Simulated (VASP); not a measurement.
# Ru in VASP: single point with PBE

Aim: the single point of Ru with PBE.

Program: VASP 6.6.1. These are calculated values, not measurements. Logs are shortened: lines on timing, memory, paths and dates and some standing lists are left out, and cuts for length are marked.

## 1. The cell of the first run

The cell holds a slab with vacuum, 11 atoms: a = 2.706 Å, b = 2.706 Å, c = 38.810 Å, α = 90.00°, β = 90.00°, γ = 60.00°.

## 2. Single point, PBE

The input, INCAR:

```
PREC = Accurate ; ENCUT = 450
EDIFF = 1E-6 ; ISMEAR = 0
SIGMA = 0.1 ; LREAL = False
LASPH = True ; NELM = 300
ALGO = Normal ; ISIF = 2
LWAVE = False ; LCHARG = False
GGA = PE ; NBANDS = 88
GGA_COMPAT = False ; NELMDL = -8
AMIX = 0.1 ; BMIX = 1E-4
AMIX_MAG = 0.4 ; BMIX_MAG = 1E-4
KPAR = 4
```

The input, KPOINTS:

```
regular mesh
0
Gamma
  6 6 1
```

The input, POSCAR:

```
Ru
1.0
    2.7060000000      0.0000000000      0.0000000000
    1.3530000000      2.3434647426      0.0000000000
    0.0000000000      0.0000000000     38.8100000000
Ru
11
Direct
    0.0000000000      0.0000000000      0.2258065605
    0.3333333333      0.3333333333      0.2788970560
    0.0000000000      0.0000000000      0.3341200326
    0.3333333333      0.3333333333      0.3895068820
    0.0000000000      0.0000000000      0.4449643338
    0.3333333333      0.3333333333      0.5000000000
    0.0000000000      0.0000000000      0.5550356662
    0.3333333333      0.3333333333      0.6104931180
    0.0000000000      0.0000000000      0.6658799674
    0.3333333333      0.3333333333      0.7211029440
    0.0000000000      0.0000000000      0.7741934395
```

Potentials or basis: VASP PAW PBE potentials, release 64 (Ru_pv).

Started as:

```sh
> cat potpaw_PBE.64/Ru_pv/POTCAR > POTCAR
> mpirun -np 4 vasp_std > vasp.out
```

OUTCAR:

```text
PREC = Accurate
   ENCUT = 450
   EDIFF = 1E-6
   ISMEAR = 0
   LREAL = False
   LASPH = True
   NELM = 300
   ISIF = 2
   GGA = PE
   NELMDL = -8
   AMIX = 0.1
   AMIX_MAG = 0.4

 ion  position               nearest neighbor table
   1  0.000  0.000  0.226-   2 2.59   2 2.59   2 2.59
   2  0.333  0.333  0.279-   1 2.59   1 2.59   1 2.59   3 2.65   3 2.65   3 2.65
   3  0.000  0.000  0.334-   2 2.65   2 2.65   2 2.65   4 2.66   4 2.66   4 2.66
   4  0.333  0.333  0.390-   3 2.66   3 2.66   3 2.66   5 2.66   5 2.66   5 2.66
   5  0.000  0.000  0.445-   6 2.65   6 2.65   6 2.65   4 2.66   4 2.66   4 2.66
   6  0.333  0.333  0.500-   5 2.65   7 2.65   5 2.65   7 2.65   5 2.65   7 2.65
   7  0.000  0.000  0.555-   6 2.65   6 2.65   6 2.65   8 2.66   8 2.66   8 2.66
   8  0.333  0.333  0.610-   9 2.66   9 2.66   9 2.66   7 2.66   7 2.66   7 2.66
   9  0.000  0.000  0.666-  10 2.65  10 2.65  10 2.65   8 2.66   8 2.66   8 2.66
  10  0.333  0.333  0.721-  11 2.59  11 2.59  11 2.59   9 2.65   9 2.65   9 2.65
  11  0.000  0.000  0.774-  10 2.59  10 2.59  10 2.59

  LATTYP: Found a hexagonal cell.
 ALAT       =     2.7060000000
 C/A-ratio  =    14.3422025131

  Lattice vectors:

 A1 = (  -1.3530000000,  -2.3434647426,   0.0000000000)
 A2 = (   2.7060000000,   0.0000000000,   0.0000000000)
 A3 = (   0.0000000000,   0.0000000000,  38.8100000000)

Analysis of symmetry for initial positions (statically):
=====================================================================
 Subroutine PRICEL returns:
 Original cell was already a primitive cell.

 Routine SETGRP: Setting up the symmetry group for a
 hexagonal supercell.

 Subroutine GETGRP returns: Found 12 space group operations
 (whereof 12 operations were pure point group operations)
 out of a pool of 24 trial point group operations.

The static configuration has the point symmetry D_3h.

Analysis of symmetry for dynamics (positions and initial velocities):
=====================================================================
 Subroutine PRICEL returns:
 Original cell was already a primitive cell.

 Routine SETGRP: Setting up the symmetry group for a
 hexagonal supercell.

 Subroutine GETGRP returns: Found 12 space group operations
 (whereof 12 operations were pure point group operations)
 out of a pool of 24 trial point group operations.

The dynamic configuration has the point symmetry D_3h.

 Subroutine INISYM returns: Found 12 space group operations
 (whereof 12 operations are pure point group operations),
 and found     1 'primitive' translations

----------------------------------------------------------------------------------------

                                     Primitive cell

  volume of cell :     246.1103

  direct lattice vectors                    reciprocal lattice vectors
     2.706000000  0.000000000  0.000000000     0.369549150 -0.213359301  0.000000000
     1.353000000  2.343464743  0.000000000     0.000000000  0.426718603  0.000000000
     0.000000000  0.000000000 38.810000000     0.000000000  0.000000000  0.025766555

  length of vectors
     2.706000000  2.706000000 38.810000000     0.426718603  0.426718603  0.025766555

  position of ions in fractional coordinates (direct lattice)
     0.000000000  0.000000000  0.225806560
     0.333333333  0.333333333  0.278897056
     0.000000000  0.000000000  0.334120033
     0.333333333  0.333333333  0.389506882
     0.000000000  0.000000000  0.444964334
     0.333333333  0.333333333  0.500000000
     0.000000000  0.000000000  0.555035666
     0.333333333  0.333333333  0.610493118
     0.000000000  0.000000000  0.665879967
     0.333333333  0.333333333  0.721102944
     0.000000000  0.000000000  0.774193440

  ion indices of the primitive-cell ions
   primitive index   ion index
                 1           1
                 2           2
                 3           3
                 4           4
                 5           5
                 6           6
                 7           7
                 8           8
                 9           9
                10          10
                11          11

----------------------------------------------------------------------------------------

 KPOINTS: regular mesh

Automatic generation of k-mesh.
 Grid dimensions read from file:
 generate k-points for:    6    6    1

 Generating k-lattice:

  Cartesian coordinates                     Fractional coordinates (reciprocal lattice)
     0.061591525 -0.035559884  0.000000000     0.166666667  0.000000000  0.000000000
     0.000000000  0.071119767  0.000000000     0.000000000  0.166666667  0.000000000
     0.000000000  0.000000000  0.025766555     0.000000000  0.000000000  1.000000000

  Length of vectors
     0.071119767  0.071119767  0.025766555

  Shift w.r.t. Gamma in fractional coordinates (k-lattice)
     0.000000000  0.000000000  0.000000000

 Subroutine IBZKPT returns following result:
 ===========================================

 Found      7 irreducible k-points:

 Following reciprocal coordinates:
            Coordinates               Weight
  0.000000  0.000000  0.000000      1.000000
  0.166667 -0.000000  0.000000      6.000000
  0.333333  0.000000  0.000000      6.000000
  0.500000  0.000000  0.000000      3.000000
  0.333333  0.166667  0.000000      6.000000
  0.500000  0.166667  0.000000     12.000000
 -0.333333  0.333333  0.000000      2.000000
   k-points           NKPTS =      7   k-points in BZ     NKDIM =      7   number of bands    NBANDS=     88
   number of dos      NEDOS =    301   number of ions     NIONS =     11
   total plane-waves  NPLWV = 108000
   dimension x,y,z NGX =    20 NGY =   20 NGZ =  270
   dimension x,y,z NGXF=    40 NGYF=   40 NGZF=  540
   ions per type =              11
   NGX,Y,Z   is equivalent  to a cutoff of  12.29, 12.29, 11.57 a.u.
   NGXF,Y,Z  is equivalent  to a cutoff of  24.57, 24.57, 23.13 a.u.
 SYSTEM =  unknown system
   PREC   = accura    normal or accurate (medium, high low for compatibility)
   ISTART =      0    job   : 0-new  1-cont  2-samecut
   ICHARG =      2    charge: 1-file 2-atom 10-const
   ISPIN  =      1    spin polarized calculation?
   LNONCOLLINEAR =      F non collinear calculations
   LSORBIT =      F    spin-orbit coupling
   LASPH  =      T    aspherical Exc in radial PAW
   ENCUT  =  450.0 eV  33.07 Ry    5.75 a.u.   4.68  4.68 67.13*2*pi/ulx,y,z
   NELM   =    300;   NELMIN=  2; NELMDL= -8     # of ELM steps
   EDIFF  = 0.1E-05   stopping-criterion for ELM
   LREAL  =      F    real-space projection
   EDIFFG = 0.1E-04   stopping-criterion for IOM
   NSW    =      0    number of steps for IOM
   IBRION =     -1    ionic relax: 0-MD 1-quasi-New 2-CG
   NFREE  =      0    steps in history (QN), initial steepest desc. (CG)
   ISIF   =      2    stress and relaxation
   ISYM   =      2    0-nonsym 1-usesym 2-fastsym
   POTIM  = 0.5000    time-step for ionic-motion
   TEBEG  =    0.0;   TEEND  =   0.0 temperature during run
   PSTRESS=    0.0 pullay stress
   NELECT =     154.0000    total number of electrons
   NUPDOWN=      -1.0000    fix difference up-down
   EMIN   =  10.00;   EMAX   =-10.00  energy-range for DOS
   EFERMI =   0.00;   METHOD = LEGACY
   ISMEAR =     0;   SIGMA  =   0.10  broadening in eV -4-tet -1-fermi 0-gaus
   EFERMI_NEDOS =   21; number of points for ismear=-14 and -15
   IALGO  =     38    algorithm
   IMIX   =      4    mixing-type and parameters
     AMIX     =   0.10;   BMIX     =  0.00
     AMIX_MAG =   0.40;   BMIX_MAG =  0.00
  volume/ion in A,a.u.               =      22.37       150.98
  Fermi-wavevector in a.u.,A,eV,Ry     =   1.400249  2.646086 26.676887  1.960696
  Thomas-Fermi vector in A             =   2.523228
   LORBIT       =      0    0 simple, 1 ext, 2 COOP (PROOUT), +10 PAW based schemes
   GGA     = PE    functional components
   LHFCALC =     F    Hartree Fock is set to
   AEXX    =    0.0000 exact exchange contribution
   IVDW    =     0    specifies the selected vdW correction
   LEPSILON=     F    determine dielectric tensor
   LRPA    =     F    only Hartree local field effects (RPA)
 non-spin polarized calculation
 Gauss-broadening in eV      SIGMA  =   0.10
  energy-cutoff  :      450.00
  volume of cell :      246.11
 maximum number of plane-waves:      5379
   NGX =  9   NGY =  9   NGZ =135

 number of electron     153.9999978 magnetization

 Free energy of the ion-electron system (eV)
  ---------------------------------------------------
  ext. energy  EPLUGINS =         0.00000000
  ---------------------------------------------------
  free energy    TOTEN  =       -99.37297089 eV

  energy without entropy =      -99.32827311  energy(sigma->0) =      -99.35062200

 E-fermi :   5.9985     XC(G=0):  -9.0769

 val. band max:        5.9776221137   @ k =   0.3333   0.0000   0.0000
 cond. band min:       6.0197127639   @ k =   0.3333   0.0000   0.0000
 fundamental gap:      0.0420906502
 Fermi energy:         5.9985430390

 k-point     1 :       0.0000    0.0000    0.0000
  band No.  band energies     occupation
      1     -37.8250      2.00000
      2     -37.7943      2.00000
      3     -37.7253      2.00000
      4     -37.5543      2.00000
      5     -37.3864      2.00000
      6     -37.2268      2.00000
[... 80 lines left out ...]
     87       6.4037      0.00000
     88       6.4037      0.00000

 k-point     2 :       0.1667   -0.0000    0.0000
  band No.  band energies     occupation
      1     -37.7410      2.00000
      2     -37.7229      2.00000
      3     -37.6700      2.00000
      4     -37.5339      2.00000
      5     -37.4135      2.00000
      6     -37.3077      2.00000
[... 444 lines left out ...]
     87       7.6466      0.00000
     88       7.6728      0.00000

 k-point     7 :      -0.3333    0.3333    0.0000
  band No.  band energies     occupation
      1     -37.6139      2.00000
      2     -37.6088      2.00000
      3     -37.5974      2.00000
      4     -37.5761      2.00000
      5     -37.5547      2.00000
      6     -37.5416      2.00000
[... 80 lines left out ...]
     87       7.0667      0.00000
     88       7.0960      0.00000

------------------------ aborting loop because EDIFF is reached ----------------------------------------

  FORCE on cell =-STRESS in cart. coord.  units (eV):
  Direction    XX          YY          ZZ          XY          YZ          ZX
  --------------------------------------------------------------------------------------
  -------------------------------------------------------------------------------------
  Total        3.3410423      3.3410423     -0.1662329      0.0000000     -0.0000000     -0.0000000
  in kB       21.7501722     21.7501722     -1.0821754      0.0000000     -0.0000000     -0.0000000
  external PRESSURE =      14.1393897 kB  Pullay stress =       0.0000000 kB

 VOLUME and BASIS-vectors are now :
 -----------------------------------------------------------------------------
  energy-cutoff  :      450.00
  volume of cell :      246.11
      direct lattice vectors                 reciprocal lattice vectors
     2.706000000  0.000000000  0.000000000     0.369549150 -0.213359301  0.000000000
     1.353000000  2.343464743  0.000000000     0.000000000  0.426718603  0.000000000
     0.000000000  0.000000000 38.810000000     0.000000000  0.000000000  0.025766555

 POSITION                                       TOTAL-FORCE (eV/Angst)
 -----------------------------------------------------------------------------------
      0.00000      0.00000      8.76355        -0.000000     -0.000000     -0.012464
      1.35300      0.78115     10.82399         0.000000      0.000000      0.007362
      0.00000      0.00000     12.96720        -0.000000     -0.000000      0.002972
      1.35300      0.78115     15.11676         0.000000     -0.000000     -0.001647
      0.00000      0.00000     17.26907        -0.000000     -0.000000     -0.000968
      1.35300      0.78115     19.40500        -0.000000      0.000000      0.000000
      0.00000      0.00000     21.54093        -0.000000     -0.000000      0.000968
      1.35300      0.78115     23.69324        -0.000000     -0.000000      0.001647
      0.00000      0.00000     25.84280        -0.000000     -0.000000     -0.002972
      1.35300      0.78115     27.98601         0.000000      0.000000     -0.007362
      0.00000      0.00000     30.04645        -0.000000      0.000000      0.012464
 -----------------------------------------------------------------------------------
    total drift:                                0.000001      0.000000     -0.000000

  FREE ENERGIE OF THE ION-ELECTRON SYSTEM (eV)
  ---------------------------------------------------
  free  energy   TOTEN  =       -99.3729708902 eV

  energy  without entropy=      -99.3282731140  energy(sigma->0) =      -99.35062200
```

Run time: 97 s. Hardware: 4 MPI ranks of Intel Xeon 6975P-C (Granite Rapids), shared host; peak memory 0.34 GiB.

Results:

| Quantity | Value |
| --- | --- |
| Free energy | -99.3730 eV |
| Largest force | 0.012 eV/Å |
| Band gap on the k mesh | zero (bands 77 and 78 overlap by 2.67 eV) |

Forces on the atoms (eV/Å):
```
Ru   0.000  0.000 -0.012
Ru   0.000  0.000  0.007
Ru   0.000  0.000  0.003
Ru   0.000  0.000 -0.002
Ru   0.000  0.000 -0.001
Ru   0.000  0.000  0.000
Ru   0.000  0.000  0.001
Ru   0.000  0.000  0.002
Ru   0.000  0.000 -0.003
Ru   0.000  0.000 -0.007
Ru   0.000  0.000  0.012
```

Caveat: the k points lie up to 0.45 Å⁻¹ apart, too coarse for converged energies and pressures of a metal; there is no dipole correction, which matters where the two faces differ.

The gap in the log of VASP goes by the Fermi energy; the results here count the filled bands.